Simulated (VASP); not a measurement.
# C (Fd-3m) in VASP: notebook

Runs on C. Level: PBE. Tasks: single point, relaxation of cell and atoms.

Program: VASP 6.6.1. These are calculated values, not measurements. Logs are shortened: lines on timing, memory, paths and dates and some standing lists are left out, and cuts for length are marked.

### Step 1. The cell of the first run

It takes space group Fd-3m (No. 227, cubic). Conventional cell: a = 3.550 Å, b = 3.550 Å, c = 3.550 Å, α = 90.00°, β = 90.00°, γ = 90.00°. Within 2.0 Å of C (site symmetry -43m) lie 4 C at 1.54 Å.

### Step 2. Single point, PBE

Input file INCAR:

```
SYSTEM = C
  PREC = Accurate
  ENCUT = 600
  EDIFF = 1E-6
  ISMEAR = 0
  SIGMA = 0.02
  LREAL = .FALSE.
  LASPH = .TRUE.
  NELM = 120
  ALGO = Normal
  ISIF = 2
  LWAVE = .FALSE.
  LCHARG = .TRUE.
  GGA = PE
  LELF = .TRUE.
  LVHAR = .TRUE.
  NBANDS = 11
  GGA_COMPAT = .FALSE.
```

Input file KPOINTS:

```
Automatic mesh
0
G
  24 24 24
  0 0 0
```

Input file POSCAR:

```
C
1.0
    0.0000000000      1.7751822865      1.7751822865
    1.7751822865      0.0000000000      1.7751822865
    1.7751822865      1.7751822865      0.0000000000
C
2
Direct
    0.0000000000      0.0000000000      0.0000000000
    0.2500000000      0.2500000000      0.2500000000
```

Potentials or basis: VASP PAW PBE potentials, release 64 (C).

Run with:

```console
$ cat potpaw_PBE.64/C/POTCAR > POTCAR
$ mpirun -np 1 vasp_std > vasp.out
```

OUTCAR:

```text
SYSTEM = C
   PREC = Accurate
   ENCUT = 600
   EDIFF = 1E-6
   ISMEAR = 0
   LREAL = .FALSE.
   LASPH = .TRUE.
   NELM = 120
   ISIF = 2
   GGA = PE

 ion  position               nearest neighbor table
   1  0.000  0.000  0.000-   2 1.54   2 1.54   2 1.54   2 1.54
   2  0.250  0.250  0.250-   1 1.54   1 1.54   1 1.54   1 1.54

  LATTYP: Found a face centered cubic cell.
 ALAT       =     3.5503645730

  Lattice vectors:

 A1 = (   0.0000000000,   1.7751822865,   1.7751822865)
 A2 = (   1.7751822865,   0.0000000000,   1.7751822865)
 A3 = (   1.7751822865,   1.7751822865,   0.0000000000)

Analysis of symmetry for initial positions (statically):
=====================================================================
 Subroutine PRICEL returns:
 Original cell was already a primitive cell.

 Routine SETGRP: Setting up the symmetry group for a
 face centered cubic supercell.

 Subroutine GETGRP returns: Found 48 space group operations
 (whereof 24 operations were pure point group operations)
 out of a pool of 48 trial point group operations.

The static configuration has the point symmetry T_d .
 The point group associated with its full space group is O_h .

Analysis of symmetry for dynamics (positions and initial velocities):
=====================================================================
 Subroutine PRICEL returns:
 Original cell was already a primitive cell.

 Routine SETGRP: Setting up the symmetry group for a
 face centered cubic supercell.

 Subroutine GETGRP returns: Found 48 space group operations
 (whereof 24 operations were pure point group operations)
 out of a pool of 48 trial point group operations.

The dynamic configuration has the point symmetry T_d .
 The point group associated with its full space group is O_h .

 Subroutine INISYM returns: Found 48 space group operations
 (whereof 24 operations are pure point group operations),
 and found     1 'primitive' translations

----------------------------------------------------------------------------------------

                                     Primitive cell

  volume of cell :      11.1882

  direct lattice vectors                    reciprocal lattice vectors
     0.000000000  1.775182286  1.775182286    -0.281661215  0.281661215  0.281661215
     1.775182286  0.000000000  1.775182286     0.281661215 -0.281661215  0.281661215
[... 91 lines left out ...]
   ISIF   =      2    stress and relaxation
   ISYM   =      2    0-nonsym 1-usesym 2-fastsym
   POTIM  = 0.5000    time-step for ionic-motion
   TEBEG  =    0.0;   TEEND  =   0.0 temperature during run
   PSTRESS=    0.0 pullay stress
   NELECT =       8.0000    total number of electrons
   NUPDOWN=      -1.0000    fix difference up-down
   EMIN   =  10.00;   EMAX   =-10.00  energy-range for DOS
   EFERMI =   0.00;   METHOD = LEGACY
   ISMEAR =     0;   SIGMA  =   0.02  broadening in eV -4-tet -1-fermi 0-gaus
   EFERMI_NEDOS =   21; number of points for ismear=-14 and -15
   IALGO  =     38    algorithm
   IMIX   =      4    mixing-type and parameters
     AMIX     =   0.40;   BMIX     =  1.00
     AMIX_MAG =   1.60;   BMIX_MAG =  1.00
  volume/ion in A,a.u.               =       5.59        37.75
  Fermi-wavevector in a.u.,A,eV,Ry     =   1.463924  2.766415 29.158286  2.143074
  Thomas-Fermi vector in A             =   2.579961
   LORBIT       =      0    0 simple, 1 ext, 2 COOP (PROOUT), +10 PAW based schemes
   GGA     = PE    functional components
   LHFCALC =     F    Hartree Fock is set to
   AEXX    =    0.0000 exact exchange contribution
   IVDW    =     0    specifies the selected vdW correction
   LEPSILON=     F    determine dielectric tensor
   LRPA    =     F    only Hartree local field effects (RPA)
 non-spin polarized calculation
 Gauss-broadening in eV      SIGMA  =   0.02
  energy-cutoff  :      600.00
  volume of cell :       11.19
 maximum number of plane-waves:       388
   NGX =  9   NGY =  9   NGZ =  9

 number of electron       7.9999999 magnetization

 Free energy of the ion-electron system (eV)
  ---------------------------------------------------
  ext. energy  EPLUGINS =         0.00000000
  ---------------------------------------------------
  free energy    TOTEN  =       -18.18463368 eV

  energy without entropy =      -18.18463368  energy(sigma->0) =      -18.18463368

 E-fermi :  10.0134     XC(G=0): -13.3201

 val. band max:        9.9292417315   @ k =   0.0000   0.0000   0.0000
 cond. band min:      14.0923266568   @ k =   0.3750   0.3750   0.0000
 fundamental gap:      4.1630849252
 Fermi energy:        10.0133941164

 k-point     1 :       0.0000    0.0000    0.0000
  band No.  band energies     occupation
      1     -11.7337      2.00000
      2       9.9292      2.00000
      3       9.9292      2.00000
      4       9.9292      2.00000
      5      15.5575      0.00000
      6      15.5575      0.00000
      7      15.5575      0.00000
      8      23.5784      0.00000
      9      29.4018      0.00000
     10      36.6175      0.00000
     11      36.6175      0.00000
[... 309 lines left out ...]
 k-point    24 :       0.4583    0.0417    0.0000
  band No.  band energies     occupation
      1      -6.5071      2.00000
      2      -2.7511      2.00000
      3       6.9851      2.00000
      4       7.0409      2.00000
      5      18.2787      0.00000
      6      18.6778      0.00000
      7      19.0928      0.00000
      8      25.6859      0.00000
      9      31.6406      0.00000
     10      34.4153      0.00000
     11      35.3698      0.00000

 [... further k-points ...]

------------------------ aborting loop because EDIFF is reached ----------------------------------------

  FORCE on cell =-STRESS in cart. coord.  units (eV):
  Direction    XX          YY          ZZ          XY          YZ          ZX
  --------------------------------------------------------------------------------------
  -------------------------------------------------------------------------------------
  Total        0.5611698      0.5611698      0.5611698      0.0000000      0.0000000      0.0000000
  in kB       80.3611226     80.3611226     80.3611226      0.0000000      0.0000000      0.0000000
  external PRESSURE =      80.3611226 kB  Pullay stress =       0.0000000 kB

 VOLUME and BASIS-vectors are now :
 -----------------------------------------------------------------------------
  energy-cutoff  :      600.00
  volume of cell :       11.19
      direct lattice vectors                 reciprocal lattice vectors
     0.000000000  1.775182286  1.775182286    -0.281661215  0.281661215  0.281661215
     1.775182286  0.000000000  1.775182286     0.281661215 -0.281661215  0.281661215
     1.775182286  1.775182286  0.000000000     0.281661215  0.281661215 -0.281661215

 POSITION                                       TOTAL-FORCE (eV/Angst)
 -----------------------------------------------------------------------------------
      0.00000      0.00000      0.00000        -0.000000     -0.000000     -0.000000
      0.88759      0.88759      0.88759         0.000000      0.000000      0.000000
 -----------------------------------------------------------------------------------
    total drift:                                0.000000      0.000000      0.000000

  FREE ENERGIE OF THE ION-ELECTRON SYSTEM (eV)
  ---------------------------------------------------
  free  energy   TOTEN  =       -18.1846336764 eV

  energy  without entropy=      -18.1846336764  energy(sigma->0) =      -18.18463368
```

OSZICAR:

```text
N       E                     dE             d eps       ncg     rms          rms(c)
DAV:   1     0.290646869591E+01    0.29065E+01   -0.52666E+03  9257   0.806E+02
DAV:   2    -0.183876744857E+02   -0.21294E+02   -0.20508E+02 11846   0.134E+02
DAV:   3    -0.188484568380E+02   -0.46078E+00   -0.45937E+00 10762   0.150E+01
DAV:   4    -0.188492923059E+02   -0.83547E-03   -0.83545E-03  9727   0.767E-01
DAV:   5    -0.188492932675E+02   -0.96159E-06   -0.96159E-06 10361   0.257E-02    0.563E+00
DAV:   6    -0.183505351075E+02    0.49876E+00   -0.25995E-01  9308   0.361E+00    0.336E+00
DAV:   7    -0.181827292251E+02    0.16781E+00   -0.31731E-01  9833   0.404E+00    0.772E-01
DAV:   8    -0.181845744539E+02   -0.18452E-02   -0.89113E-03  9497   0.712E-01    0.439E-02
DAV:   9    -0.181846128856E+02   -0.38432E-04   -0.60844E-05 10967   0.631E-02    0.246E-02
DAV:  10    -0.181846336040E+02   -0.20718E-04   -0.15454E-05  9758   0.349E-02    0.527E-03
DAV:  11    -0.181846336764E+02   -0.72352E-07   -0.24663E-07  8053   0.460E-03
   1 F= -.18184634E+02 E0= -.18184634E+02  d E =-.501265E-13
```

stdout:

```text
POSCAR found type information on POSCAR C
 POSCAR found :  1 types and       2 ions
 scaLAPACK will be used
 LDA part: xc-table for (Slater+PW92), standard interpolation
 POSCAR, INCAR and KPOINTS ok, starting setup
 FFT: planning ... GRIDC
 FFT: planning ... GRID_SOFT
 FFT: planning ... GRID
 WAVECAR not read
 entering main loop
```

Run time: 25 s. Hardware: 1 thread of Intel Xeon 8481C, shared host; peak memory 0.16 GiB.

What came out:

```
Free energy            : -18.1846 eV
Pressure               : 8.0 GPa
Band gap on the k mesh : 4.16 eV (least direct gap 5.63 eV)
```

Levels at points of the mesh, in eV from the valence-band top:
```
           k point  band 1  band 2  band 3  band 4  band 5  band 6  band 7  band 8  band 9
(0.00, 0.00, 0.00)  -21.66    0.00    0.00    0.00    5.63    5.63    5.63   13.65   19.47
(0.50, 0.00, 0.00)  -15.81  -13.53   -2.84   -2.84    8.52    8.52    9.04   15.82   22.09
(0.50, 0.50, 0.00)  -12.86  -12.86   -6.38   -6.38    4.79    4.79   17.02   17.02   23.48
```

Caveat: the cell stands under pressure. A k mesh can miss the band edges.

### Step 3. Single point, PBE

This run uses another cell than the first one, of 5.66 Å³/atom.

Input file INCAR:

```
SYSTEM = C
ALGO     = Normal         ! electronic algorithm
EDIFF    = 1E-6           ! SCF threshold, eV
ENCUT    = 600            ! plane-wave cutoff, eV
GGA      = PE             ! functional
GGA_COMPAT= .False.      
ISIF     = 2              ! what is computed and relaxed
ISMEAR   = 0              ! smearing method
LASPH    = .True.         ! aspherical terms in the spheres
LCHARG   = .False.        ! write CHGCAR
LREAL    = .False.        ! projectors in reciprocal space
LWAVE    = .False.        ! write WAVECAR
NBANDS   = 11             ! bands
NELM     = 120            ! most SCF steps
PREC     = Accurate       ! precision mode
SIGMA    = 0.02           ! smearing width, eV
```

Input file KPOINTS:

```
k-points
0
Gamma
  24 24 24
  0 0 0
```

Input file POSCAR:

```
C
1.0
    0.0000000000      1.7825269767      1.7825269767
    1.7825269767      0.0000000000      1.7825269767
    1.7825269767      1.7825269767      0.0000000000
C
2
Direct
    0.0000000000      0.0000000000      0.0000000000
    0.2500000000      0.2500000000      0.2500000000
```

Potentials or basis: VASP PAW PBE potentials, release 64 (C).

Run with:

```console
$ cat potpaw_PBE.64/C/POTCAR > POTCAR
$ mpirun -np 1 vasp_std > vasp.out
```

OUTCAR:

```text
SYSTEM = C
   EDIFF = 1E-6
   ENCUT = 600
   GGA = PE
   ISIF = 2
   ISMEAR = 0
   LASPH = .True.
   LREAL = .False.
   NELM = 120
   PREC = Accurate

 ion  position               nearest neighbor table
   1  0.000  0.000  0.000-   2 1.54   2 1.54   2 1.54   2 1.54
   2  0.250  0.250  0.250-   1 1.54   1 1.54   1 1.54   1 1.54

  LATTYP: Found a face centered cubic cell.
 ALAT       =     3.5650539534

  Lattice vectors:

 A1 = (   0.0000000000,   1.7825269767,   1.7825269767)
[... 524 lines left out ...]
------------------------ aborting loop because EDIFF is reached ----------------------------------------

  FORCE on cell =-STRESS in cart. coord.  units (eV):
  Direction    XX          YY          ZZ          XY          YZ          ZX
  --------------------------------------------------------------------------------------
  -------------------------------------------------------------------------------------
  Total        0.1701768      0.1701768      0.1701768     -0.0000000     -0.0000000      0.0000000
  in kB       24.0698131     24.0698131     24.0698131     -0.0000000     -0.0000000      0.0000000
  external PRESSURE =      24.0698131 kB  Pullay stress =       0.0000000 kB

 VOLUME and BASIS-vectors are now :
 -----------------------------------------------------------------------------
  energy-cutoff  :      600.00
  volume of cell :       11.33
      direct lattice vectors                 reciprocal lattice vectors
     0.000000000  1.782526977  1.782526977    -0.280500664  0.280500664  0.280500664
     1.782526977  0.000000000  1.782526977     0.280500664 -0.280500664  0.280500664
     1.782526977  1.782526977  0.000000000     0.280500664  0.280500664 -0.280500664

 POSITION                                       TOTAL-FORCE (eV/Angst)
 -----------------------------------------------------------------------------------
      0.00000      0.00000      0.00000         0.000000      0.000000      0.000000
      0.89126      0.89126      0.89126        -0.000000     -0.000000     -0.000000
 -----------------------------------------------------------------------------------
    total drift:                                0.000000      0.000000      0.000000

  FREE ENERGIE OF THE ION-ELECTRON SYSTEM (eV)
  ---------------------------------------------------
  free  energy   TOTEN  =       -18.1897722654 eV

  energy  without entropy=      -18.1897722654  energy(sigma->0) =      -18.18977227
```

stdout:

```text
POSCAR found type information on POSCAR C
 POSCAR found :  1 types and       2 ions
 scaLAPACK will be used
 LDA part: xc-table for (Slater+PW92), standard interpolation
 POSCAR, INCAR and KPOINTS ok, starting setup
 FFT: planning ... GRIDC
 FFT: planning ... GRID_SOFT
 FFT: planning ... GRID
 WAVECAR not read
 entering main loop
```

It used 35 s of CPU time on 1 thread of Intel(R) Xeon(R) Processor (Emerald Rapids), on a shared host.

Results:

```yaml
Free_energy: -18.1898 eV
Pressure: 2.4 GPa
Band_gap_on_the_k_mesh: 4.14 eV (least direct gap 5.59 eV)
```

Levels at points of the mesh, in eV from the valence-band top:
```tsv
k point	band 1	band 2	band 3	band 4	band 5	band 6	band 7	band 8
(0.00, 0.00, 0.00)	-21.50	0.00	0.00	0.00	5.59	5.59	5.59	13.36
(0.50, 0.00, 0.00)	-15.71	-13.39	-2.80	-2.80	8.46	8.46	8.87	15.71
(0.50, 0.50, 0.00)	-12.77	-12.77	-6.31	-6.31	4.76	4.76	16.83	16.83
```

A k mesh can miss the band edges.

### Step 4. Relaxation of cell and atoms, PBE, target pressure 4 GPa, at which the enthalpy is minimised

This run uses another cell than the first one, of 5.67 Å³/atom.

Input file INCAR:

```
PREC     = Accurate       # precision mode
ENCUT    = 600            # plane-wave cutoff, eV
EDIFF    = 1E-7           # SCF threshold, eV
ISMEAR   = 0              # smearing method
SIGMA    = 0.02           # smearing width, eV
LREAL    = False          # projectors in reciprocal space
LASPH    = True           # aspherical terms in the spheres
NELM     = 120            # most SCF steps
ALGO     = Normal         # electronic algorithm
ISIF     = 3              # what is computed and relaxed
LWAVE    = False          # write WAVECAR
LCHARG   = False          # write CHGCAR
GGA      = PE             # functional
IBRION   = 2              # ionic algorithm
NSW      = 100            # ionic steps
EDIFFG   = -0.002         # ionic threshold
PSTRESS  = 40.0         
GGA_COMPAT= False        
NELMIN   = 4
```

Input file KPOINTS:

```
Automatic mesh
0
Gamma
  16 16 16
```

Input file POSCAR:

```
C
1.0
    0.0000000000      1.7833700000      1.7833700000
    1.7833700000      0.0000000000      1.7833700000
    1.7833700000      1.7833700000      0.0000000000
C
2
Direct
    0.0000000000      0.0000000000      0.0000000000
    0.2500000000      0.2500000000      0.2500000000
```

Run with:

```console
$ cat potpaw_PBE.64/C/POTCAR > POTCAR
$ mpirun -np 1 vasp_std > vasp.out
```

Wall time 23 s (1 thread of Intel Xeon 8481C, shared host); peak memory 0.12 GiB.

It converged, with:

```yaml
Free_energy: -18.1890 eV
Relaxed_volume: 5.64 Å³/atom
Relaxed_cell: a = 2.518 Å, b = 2.518 Å, c = 2.518 Å, α = 60.00°, β = 60.00°, γ = 60.00°
Space_group_after_relaxing_to_0.1_Å: Fd-3m (No. 227)
Energy_change_on_relaxing_the_run_minimises_the_enthalpy: +0.5 meV/atom
Ionic_steps: 3
Pressure_after_relaxing: 4.0 GPa
Band_gap_on_the_k_mesh: 4.14 eV (least direct gap 5.60 eV)
```

Step by step:
| step | energy change (eV) | largest force (eV/Å) | pressure (GPa) | volume (Å³) |
| --- | --- | --- | --- | --- |
| 1 | 0.0000 | 0.0000 | 1.78 | 11.34 |
| 2 | 0.0035 | 0.0000 | 6.89 | 11.22 |
| 3 | 0.0010 | 0.0000 | 4.01 | 11.29 |

Final structure:
```
C
1.0
     0.00000    1.78039    1.78039
     1.78039    0.00000    1.78039
     1.78039    1.78039    0.00000
C
2
Direct
  0.00000 0.00000 0.00000
  0.25000 0.25000 0.25000
```

Levels at points of the mesh, in eV from the valence-band top:
```csv
k point,band 1,band 2,band 3,band 4,band 5,band 6,band 7,band 8
"(0.00, 0.00, 0.00)",-21.54,0.00,0.00,0.00,5.60,5.60,5.60,13.45
"(0.50, 0.00, 0.00)",-15.74,-13.43,-2.81,-2.81,8.48,8.48,8.92,15.74
"(0.50, 0.50, 0.00)",-12.80,-12.80,-6.33,-6.33,4.77,4.77,16.88,16.88
```

Caveat: the cell is relaxed towards a set pressure, so the run minimises the enthalpy, not the energy. PBE gaps usually lie below the measured ones, often by a third to a half.

### Step 5. Single point, PBE

This run uses another cell than the first one, of 5.69 Å³/atom.

Input file INCAR:

```
SYSTEM = C
PREC = Accurate
ENCUT = 600
EDIFF = 1E-6
ISMEAR = 0
SIGMA = 0.02
LREAL = .FALSE.
LASPH = .TRUE.
NELM = 120
ALGO = Normal
ISIF = 2
LWAVE = .FALSE.
LCHARG = .FALSE.
GGA = PE
NBANDS = 11
GGA_COMPAT = .FALSE.
```

Input file KPOINTS:

```
Automatic mesh
0
G
  24 24 24
  0 0 0
```

Input file POSCAR:

```
C
1.0
    0.0000000000      1.7857573985      1.7857573985
    1.7857573985      0.0000000000      1.7857573985
    1.7857573985      1.7857573985      0.0000000000
C
2
Direct
    0.0000000000      0.0000000000      0.0000000000
    0.2500000000      0.2500000000      0.2500000000
```

Run with:

```console
$ cat potpaw_PBE.64/C/POTCAR > POTCAR
$ mpirun -np 1 vasp_std > vasp.out
```

Run time: 36 s. Hardware: 1 thread of Intel Xeon (Emerald Rapids), shared host; peak memory 0.16 GiB.

The run converged. Its results:

* Free energy: -18.1905 eV
* Pressure: 0.0 GPa
* Band gap on the k mesh: 4.12 eV (least direct gap 5.58 eV)

Levels at points of the mesh, in eV from the valence-band top:
```
           k point  band 1  band 2  band 3  band 4  band 5  band 6  band 7  band 8
(0.00, 0.00, 0.00)  -21.42    0.00    0.00    0.00    5.58    5.58    5.58   13.24
(0.50, 0.00, 0.00)  -15.67  -13.33   -2.79   -2.79    8.44    8.44    8.79   15.66
(0.50, 0.50, 0.00)  -12.74  -12.74   -6.27   -6.27    4.75    4.75   16.74   16.74
```

A k mesh can miss the band edges.

### Step 6. Summary

| task | cell | k mesh | gap on the mesh (eV) | pressure (GPa) |
| --- | --- | --- | --- | --- |
| single point | a = 2.510 Å, angles 60.0°, 2 atoms | 24 × 24 × 24 | 4.16 | 8.0 |
| single point | a = 2.521 Å, angles 60.0°, 2 atoms | 24 × 24 × 24 | 4.14 | 2.4 |
| relaxation of cell and atoms | relaxed to 4 GPa from a = 2.522 Å, angles 60.0°, 2 atoms | 16 × 16 × 16 | 4.14 | 4.0 |
| single point | a = 2.525 Å, angles 60.0°, 2 atoms | 24 × 24 × 24 | 4.12 | 0.0 |

Alike in all rows: level PBE; potentials or basis VASP PAW PBE potentials, release 64 (C); no spin polarisation; cutoff (eV) 600; smearing gaussian 0.02 eV.

Caveats: the cell stands under pressure (at least some runs); the cell is relaxed towards a set pressure, so the run minimises the enthalpy, not the energy (at least some runs).

Total energies depend on the potentials used, so only differences within one code and one set of settings carry meaning.
